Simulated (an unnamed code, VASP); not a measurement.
# One calculation of La, two programs

```
CELL_PARAMETERS angstrom
3.75000 0.00000 0.00000
-1.87500 3.24760 0.00000
0.00000 0.00000 6.07000
ATOMIC_POSITIONS crystal
La 0.33333 0.66667 0.25000
La 0.66667 0.33333 0.75000
```

Alike in both runs: task electric field gradients; functional PBE; k mesh 11 × 11 × 6; occupations fermi-dirac, width 0.05 eV; no spin polarisation.

```csv
,VASP,unnamed code
version,VASP 6.6.1,unnamed code
potentials or method,"VASP PAW PBE potentials, release 64 (La), cutoff 520 eV","all-electron PAW with datasets made for the crystal, scalar-relativistic"
```

```csv
,VASP,unnamed code,unnamed code less VASP
pressure (GPa),0.5,0.5,-0.04
"traceless stress, the component that is largest in VASP (GPa)",-0.13,-0.14,-0.003
size of Vzz on the site where it differs most (V/Å²),12.5,11.1,-1.41
```

The unnamed code ran all-electron here, and VASP with PAW potentials.

Neither program's run includes spin-orbit coupling.

How long it took:

- unnamed code: 29 s of wall time on 1 thread of an Arm Neoverse V1, started by `dft run input.yaml --threads 1 --pin off --max-ram 2048MiB --backend cpu --events-out ev --progress --plain --runs-dir out`.

Each time is that of a single run on a shared host, so it is rough. A time includes anything else that the run computed. The unnamed code was a development build. These times show the scale of the cost.
